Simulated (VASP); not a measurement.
# AgI (F-43m) in VASP: settings compared, part 2 of 2

VASP 6.6.1.

### Step 3. Single point, PBE

Contents of INCAR:

```
  PREC = Accurate
  ENCUT = 500
  EDIFF = 1E-6
  ISMEAR = -1
  SIGMA = 0.05
  LREAL = F
  LASPH = T
  NELM = 120
  ALGO = Normal
  ISIF = 2
  LWAVE = F
  LCHARG = T
  GGA = PE
  LELF = T
  LVHAR = T
  NBANDS = 16
  GGA_COMPAT = F
```

Contents of KPOINTS:

```
regular mesh
0
Gamma
  7 7 7
```

Contents of POSCAR:

```
AgI
1.0
    0.0000000000      3.2365000000      3.2365000000
    3.2365000000      0.0000000000      3.2365000000
    3.2365000000      3.2365000000      0.0000000000
I Ag
1 1
Direct
    0.7500000000      0.7500000000      0.7500000000
    0.0000000000      0.0000000000      0.0000000000
```

Potentials or basis: VASP PAW PBE potentials, release 64 (I, Ag).

The run is started by

```console
cat potpaw_PBE.64/I/POTCAR potpaw_PBE.64/Ag/POTCAR > POTCAR
mpirun -np 1 vasp_std > vasp.out
```

OUTCAR:

```text
PREC = Accurate
   ENCUT = 500
   EDIFF = 1E-6
   ISMEAR = -1
   LREAL = F
   LASPH = T
   NELM = 120
   ISIF = 2
   GGA = PE

 ion  position               nearest neighbor table
   1  0.750  0.750  0.750-   2 2.80   2 2.80   2 2.80   2 2.80
   2  0.000  0.000  0.000-   1 2.80   1 2.80   1 2.80   1 2.80

  LATTYP: Found a face centered cubic cell.
 ALAT       =     6.4730000000

  Lattice vectors:

 A1 = (   0.0000000000,   3.2365000000,   3.2365000000)
 A2 = (   3.2365000000,   0.0000000000,   3.2365000000)
 A3 = (   3.2365000000,   3.2365000000,   0.0000000000)

Analysis of symmetry for initial positions (statically):
=====================================================================
 Subroutine PRICEL returns:
 Original cell was already a primitive cell.

 Routine SETGRP: Setting up the symmetry group for a
 face centered cubic supercell.

 Subroutine GETGRP returns: Found 24 space group operations
 (whereof 24 operations were pure point group operations)
 out of a pool of 48 trial point group operations.

The static configuration has the point symmetry T_d .

Analysis of symmetry for dynamics (positions and initial velocities):
=====================================================================
 Subroutine PRICEL returns:
 Original cell was already a primitive cell.

 Routine SETGRP: Setting up the symmetry group for a
 face centered cubic supercell.

 Subroutine GETGRP returns: Found 24 space group operations
 (whereof 24 operations were pure point group operations)
 out of a pool of 48 trial point group operations.

The dynamic configuration has the point symmetry T_d .

 Subroutine INISYM returns: Found 24 space group operations
 (whereof 24 operations are pure point group operations),
 and found     1 'primitive' translations

----------------------------------------------------------------------------------------

                                     Primitive cell

  volume of cell :      67.8042

  direct lattice vectors                    reciprocal lattice vectors
     0.000000000  3.236500000  3.236500000    -0.154487873  0.154487873  0.154487873
     3.236500000  0.000000000  3.236500000     0.154487873 -0.154487873  0.154487873
     3.236500000  3.236500000  0.000000000     0.154487873  0.154487873 -0.154487873

  length of vectors
     4.577102195  4.577102195  4.577102195     0.267580845  0.267580845  0.267580845

  position of ions in fractional coordinates (direct lattice)
     0.750000000  0.750000000  0.750000000
     0.000000000  0.000000000  0.000000000

  ion indices of the primitive-cell ions
   primitive index   ion index
                 1           1
                 2           2

----------------------------------------------------------------------------------------

 KPOINTS: regular mesh

Automatic generation of k-mesh.
 Grid dimensions read from file:
 generate k-points for:    7    7    7

 Generating k-lattice:

  Cartesian coordinates                     Fractional coordinates (reciprocal lattice)
    -0.022069696  0.022069696  0.022069696     0.142857143  0.000000000  0.000000000
     0.022069696 -0.022069696  0.022069696     0.000000000  0.142857143  0.000000000
     0.022069696  0.022069696 -0.022069696     0.000000000  0.000000000  0.142857143

  Length of vectors
     0.038225835  0.038225835  0.038225835

  Shift w.r.t. Gamma in fractional coordinates (k-lattice)
     0.000000000  0.000000000  0.000000000

 Subroutine IBZKPT returns following result:
 ===========================================

 Found     20 irreducible k-points:

 Following reciprocal coordinates:
            Coordinates               Weight
  0.000000  0.000000  0.000000      1.000000
  0.142857  0.000000  0.000000      8.000000
  0.285714  0.000000  0.000000      8.000000
  0.428571  0.000000  0.000000      8.000000
  0.142857  0.142857  0.000000      6.000000
  0.285714  0.142857  0.000000     24.000000
[... 12 lines left out ...]
 -0.428571  0.428571  0.142857     24.000000
 -0.285714  0.428571  0.142857     24.000000
   k-points           NKPTS =     20   k-points in BZ     NKDIM =     20   number of bands    NBANDS=     16
   number of dos      NEDOS =    301   number of ions     NIONS =      2
   total plane-waves  NPLWV =  46656
   dimension x,y,z NGX =    36 NGY =   36 NGZ =   36
   dimension x,y,z NGXF=    72 NGYF=   72 NGZF=   72
   ions per type =               1   1
   NGX,Y,Z   is equivalent  to a cutoff of  13.08, 13.08, 13.08 a.u.
   NGXF,Y,Z  is equivalent  to a cutoff of  26.15, 26.15, 26.15 a.u.
 SYSTEM =  unknown system
   PREC   = accura    normal or accurate (medium, high low for compatibility)
   ISTART =      0    job   : 0-new  1-cont  2-samecut
   ICHARG =      2    charge: 1-file 2-atom 10-const
   ISPIN  =      1    spin polarized calculation?
   LNONCOLLINEAR =      F non collinear calculations
   LSORBIT =      F    spin-orbit coupling
   LASPH  =      T    aspherical Exc in radial PAW
   ENCUT  =  500.0 eV  36.75 Ry    6.06 a.u.   8.35  8.35  8.35*2*pi/ulx,y,z
   NELM   =    120;   NELMIN=  2; NELMDL= -5     # of ELM steps
   EDIFF  = 0.1E-05   stopping-criterion for ELM
   LREAL  =      F    real-space projection
   EDIFFG = 0.1E-04   stopping-criterion for IOM
   NSW    =      0    number of steps for IOM
   IBRION =     -1    ionic relax: 0-MD 1-quasi-New 2-CG
   NFREE  =      0    steps in history (QN), initial steepest desc. (CG)
   ISIF   =      2    stress and relaxation
   ISYM   =      2    0-nonsym 1-usesym 2-fastsym
   POTIM  = 0.5000    time-step for ionic-motion
   TEBEG  =    0.0;   TEEND  =   0.0 temperature during run
   PSTRESS=    0.0 pullay stress
   NELECT =      18.0000    total number of electrons
   NUPDOWN=      -1.0000    fix difference up-down
   EMIN   =  10.00;   EMAX   =-10.00  energy-range for DOS
   EFERMI =   0.00;   METHOD = LEGACY
   ISMEAR =    -1;   SIGMA  =   0.05  broadening in eV -4-tet -1-fermi 0-gaus
   EFERMI_NEDOS =   21; number of points for ismear=-14 and -15
   IALGO  =     38    algorithm
   IMIX   =      4    mixing-type and parameters
     AMIX     =   0.40;   BMIX     =  1.00
     AMIX_MAG =   1.60;   BMIX_MAG =  1.00
  volume/ion in A,a.u.               =      33.90       228.78
  Fermi-wavevector in a.u.,A,eV,Ry     =   1.052156  1.988286 15.062083  1.107032
  Thomas-Fermi vector in A             =   2.187227
   LORBIT       =      0    0 simple, 1 ext, 2 COOP (PROOUT), +10 PAW based schemes
   GGA     = PE    functional components
   LHFCALC =     F    Hartree Fock is set to
   AEXX    =    0.0000 exact exchange contribution
   IVDW    =     0    specifies the selected vdW correction
   LEPSILON=     F    determine dielectric tensor
   LRPA    =     F    only Hartree local field effects (RPA)
 non-spin polarized calculation
  energy-cutoff  :      500.00
  volume of cell :       67.80
 maximum number of plane-waves:      1759
 NGX is ok and might be reduce to    36
   NGX = 17   NGY = 17   NGZ = 17

 number of electron      17.9999998 magnetization

 Free energy of the ion-electron system (eV)
  ---------------------------------------------------
  ext. energy  EPLUGINS =         0.00000000
  ---------------------------------------------------
  free energy    TOTEN  =        -4.76087546 eV

  energy without entropy =       -4.76087544  energy(sigma->0) =       -4.76087545

 E-fermi :   3.9512     XC(G=0):  -8.4756

 val. band max:        3.2452624617   @ k =   0.0000   0.0000   0.0000
 cond. band min:       4.5874491124   @ k =   0.0000   0.0000   0.0000
 fundamental gap:      1.3421866507
 Fermi energy:         3.9512312044

 k-point     1 :       0.0000    0.0000    0.0000
  band No.  band energies     occupation
      1      -9.6161      2.00000
      2      -1.0347      2.00000
      3      -1.0347      2.00000
      4      -1.0347      2.00000
      5       0.1285      2.00000
      6       0.1285      2.00000
[... 8 lines left out ...]
     15      13.2930      0.00000
     16      13.2930      0.00000
[... 343 lines left out ...]
 k-point    20 :      -0.2857    0.4286    0.1429
  band No.  band energies     occupation
      1      -9.2257      2.00000
      2      -0.9978      2.00000
      3      -0.7393      2.00000
      4      -0.5265      2.00000
      5       0.0620      2.00000
      6       0.2544      2.00000
[... 8 lines left out ...]
     15      13.9635      0.00000
     16      15.6593      0.00000

------------------------ aborting loop because EDIFF is reached ----------------------------------------

  FORCE on cell =-STRESS in cart. coord.  units (eV):
  Direction    XX          YY          ZZ          XY          YZ          ZX
  --------------------------------------------------------------------------------------
  -------------------------------------------------------------------------------------
  Total        0.9243858      0.9243858      0.9243858      0.0000000      0.0000000     -0.0000000
  in kB       21.8427339     21.8427339     21.8427339      0.0000000      0.0000000     -0.0000000
  external PRESSURE =      21.8427339 kB  Pullay stress =       0.0000000 kB

 VOLUME and BASIS-vectors are now :
 -----------------------------------------------------------------------------
  energy-cutoff  :      500.00
  volume of cell :       67.80
      direct lattice vectors                 reciprocal lattice vectors
     0.000000000  3.236500000  3.236500000    -0.154487873  0.154487873  0.154487873
     3.236500000  0.000000000  3.236500000     0.154487873 -0.154487873  0.154487873
     3.236500000  3.236500000  0.000000000     0.154487873  0.154487873 -0.154487873

 POSITION                                       TOTAL-FORCE (eV/Angst)
 -----------------------------------------------------------------------------------
      4.85475      4.85475      4.85475        -0.000000     -0.000000     -0.000000
      0.00000      0.00000      0.00000         0.000000      0.000000      0.000000
 -----------------------------------------------------------------------------------
    total drift:                                0.000000      0.000000      0.000000

  FREE ENERGIE OF THE ION-ELECTRON SYSTEM (eV)
  ---------------------------------------------------
  free  energy   TOTEN  =        -4.7608754636 eV

  energy  without entropy=       -4.7608754379  energy(sigma->0) =       -4.76087545
```

OSZICAR:

```text
N       E                     dE             d eps       ncg     rms          rms(c)
DAV:   1     0.941053899859E+02    0.94105E+02   -0.76129E+03   640   0.924E+02
DAV:   2    -0.137404244253E+01   -0.95479E+02   -0.89340E+02   768   0.195E+02
DAV:   3    -0.479831409125E+01   -0.34243E+01   -0.34144E+01   792   0.385E+01
DAV:   4    -0.485133029235E+01   -0.53016E-01   -0.53014E-01   992   0.443E+00
DAV:   5    -0.485146577136E+01   -0.13548E-03   -0.13548E-03   800   0.218E-01    0.537E+00
DAV:   6    -0.476159962269E+01    0.89866E-01   -0.25102E-01   752   0.700E+00    0.403E+00
DAV:   7    -0.476048327052E+01    0.11164E-02   -0.42376E-02   712   0.121E+00    0.171E+00
DAV:   8    -0.476060484273E+01   -0.12157E-03   -0.23246E-03   784   0.410E-01    0.252E-01
DAV:   9    -0.476079773435E+01   -0.19289E-03   -0.36810E-04   808   0.215E-01    0.595E-02
DAV:  10    -0.476083918233E+01   -0.41448E-04   -0.24589E-05   800   0.487E-02    0.210E-02
DAV:  11    -0.476087596935E+01   -0.36787E-04   -0.51300E-05   768   0.484E-02    0.156E-02
DAV:  12    -0.476087546361E+01    0.50574E-06   -0.18788E-06   728   0.136E-02
   1 F= -.47608755E+01 E0= -.47608755E+01  d E =-.257316E-07
```

stdout:

```text
POSCAR found type information on POSCAR I Ag
 POSCAR found :  2 types and       2 ions
 scaLAPACK will be used
 LDA part: xc-table for (Slater+PW92), standard interpolation
 POSCAR, INCAR and KPOINTS ok, starting setup
 FFT: planning ... GRIDC
 FFT: planning ... GRID_SOFT
 FFT: planning ... GRID
 WAVECAR not read
 entering main loop
```

It took 37 s on 1 thread of AMD EPYC 7R13, shared host; peak memory 0.18 GiB.

Results:

```
Free energy            : -4.7609 eV
Pressure               : 2.2 GPa
Band gap on the k mesh : 1.34 eV, direct
```

Levels at points of the mesh, in eV from the valence-band top:
```
           k point  band 5  band 6  band 7  band 8  band 9  band 10  band 11  band 12  band 13  band 14
(0.00, 0.00, 0.00)   -3.12   -3.12    0.00    0.00    0.00     1.34     5.73     5.73     5.73     8.94
```

Caveat: spin-orbit coupling is left out, which moves the levels of the heavy elements.

### Step 4. Single point, PBEsol (volume scaled by 0.94)

Contents of INCAR:

```
  PREC = Accurate
  ENCUT = 500
  EDIFF = 1E-6
  ISMEAR = -1
  SIGMA = 0.05
  LREAL = False
  LASPH = True
  NELM = 120
  ALGO = Normal
  ISIF = 2
  LWAVE = False
  LCHARG = False
  GGA = PS
  NBANDS = 16
  GGA_COMPAT = False
```

KPOINTS is that of step 3.

Contents of POSCAR:

```
AgI
1.0
    0.0000000000      3.1704304409      3.1704304409
    3.1704304409      0.0000000000      3.1704304409
    3.1704304409      3.1704304409      0.0000000000
I Ag
1 1
Direct
    0.7500000000      0.7500000000      0.7500000000
    0.0000000000      0.0000000000      0.0000000000
```

The run is started by

```console
cat potpaw_PBE.64/I/POTCAR potpaw_PBE.64/Ag/POTCAR > POTCAR
mpirun -np 1 vasp_std > vasp.out
```

It took 41 s on 1 thread of AMD EPYC 7R13, shared host; peak memory 0.18 GiB.

It converged, with:

```yaml
Free_energy: -5.4350 eV
Pressure: 2.0 GPa
Band_gap_on_the_k_mesh: 1.20 eV, direct
```

Levels at points of the mesh, in eV from the valence-band top:
```
           k point  band 6  band 7  band 8  band 9  band 10  band 11  band 12  band 13
(0.00, 0.00, 0.00)   -3.43    0.00    0.00    0.00     1.20     5.54     5.54     5.54
```

Caveat: the PAW data sets were made with another functional, which shifts forces and pressure a little; spin-orbit coupling is left out, which moves the levels of the heavy elements.

### Step 5. Single point, PBEsol (volume scaled by 1.04)

Contents of INCAR:

```
PREC = Accurate
ENCUT = 500
EDIFF = 1E-6
ISMEAR = -1
SIGMA = 0.05
LREAL = False
LASPH = True
NELM = 120
ALGO = Normal
ISIF = 2
LWAVE = False
LCHARG = False
GGA = PS
NBANDS = 16
GGA_COMPAT = False
```

KPOINTS is that of step 4.

Contents of POSCAR:

```
AgI
1.0
    0.0000000000      3.2790904105      3.2790904105
    3.2790904105      0.0000000000      3.2790904105
    3.2790904105      3.2790904105      0.0000000000
I Ag
1 1
Direct
    0.7500000000      0.7500000000      0.7500000000
    0.0000000000      0.0000000000      0.0000000000
```

The run is started by

```console
cat potpaw_PBE.64/I/POTCAR potpaw_PBE.64/Ag/POTCAR > POTCAR
mpirun -np 1 vasp_std > vasp.out
```

Run time: 41 s. Hardware: 1 thread of AMD EPYC 7R13, shared host; peak memory 0.18 GiB.

Results (log left out):

```yaml
Free_energy: -5.4373 eV
Pressure: -1.5 GPa
Band_gap_on_the_k_mesh: 1.21 eV, direct
```

Levels at points of the mesh, in eV from the valence-band top:
```csv
k point,band 7,band 8,band 9,band 10,band 11,band 12
"(0.00, 0.00, 0.00)",0.00,0.00,0.00,1.21,5.72,5.72
```

Caveat: the PAW data sets were made with another functional, which shifts forces and pressure a little; spin-orbit coupling is left out, which moves the levels of the heavy elements.

### Step 6. Single point, PBE (volume scaled by 0.94)

Contents of INCAR:

```
SYSTEM = AgI
PREC = Accurate
ENCUT = 500
EDIFF = 1E-6
ISMEAR = -1
SIGMA = 0.05
LREAL = .FALSE.
LASPH = .TRUE.
NELM = 120
ALGO = Normal
ISIF = 2
LWAVE = .FALSE.
LCHARG = .FALSE.
GGA = PE
NBANDS = 16
GGA_COMPAT = .FALSE.
```

Contents of KPOINTS:

```
regular mesh
0
G
  7 7 7
  0 0 0
```

Contents of POSCAR:

```
AgI
1.0
    0.0000000000      3.1704304409      3.1704304409
    3.1704304409      0.0000000000      3.1704304409
    3.1704304409      3.1704304409      0.0000000000
I Ag
1 1
Direct
    0.7500000000      0.7500000000      0.7500000000
    0.0000000000      0.0000000000      0.0000000000
```

Potentials or basis: VASP PAW PBE potentials, release 64 (I, Ag).

The run is started by

```console
cat potpaw_PBE.64/I/POTCAR potpaw_PBE.64/Ag/POTCAR > POTCAR
mpirun -np 1 vasp_std > vasp.out
```

Run time: 29 s. Hardware: 1 thread of Intel Xeon 8259CL, shared host; peak memory 0.21 GiB.

It converged, with:

* Free energy: -4.6733 eV
* Pressure: 4.9 GPa
* Band gap on the k mesh: 1.34 eV, direct

Levels at points of the mesh, in eV from the valence-band top:
```tsv
k point	band 6	band 7	band 8	band 9	band 10	band 11	band 12	band 13
(0.00, 0.00, 0.00)	-3.41	0.00	0.00	0.00	1.35	5.62	5.62	5.62
```

Caveat: spin-orbit coupling is left out, which moves the levels of the heavy elements.

### Step 7. Summary

```csv
level,cell,gap on the mesh (eV),pressure (GPa)
PBEsol,"a = 4.577 Å, angles 60.0°, 2 atoms",1.20,-0.4
PBE,"a = 4.577 Å, angles 60.0°, 2 atoms",1.34,2.2
PBEsol,"a = 4.484 Å, angles 60.0°, 2 atoms",1.20,2.0
PBEsol,"a = 4.637 Å, angles 60.0°, 2 atoms",1.21,-1.5
PBE,"a = 4.484 Å, angles 60.0°, 2 atoms",1.34,4.9
```

Alike in all rows: task single point; potentials or basis VASP PAW PBE potentials, release 64 (I, Ag); no spin polarisation; k mesh 7 × 7 × 7; cutoff (eV) 500; smearing fermi-dirac 0.05 eV.

Caveats: spin-orbit coupling is left out, which moves the levels of the heavy elements; the PAW data sets were made with another functional, which shifts forces and pressure a little (some runs).

Total energies depend on the potentials used, so only differences within one code and one set of settings carry meaning.
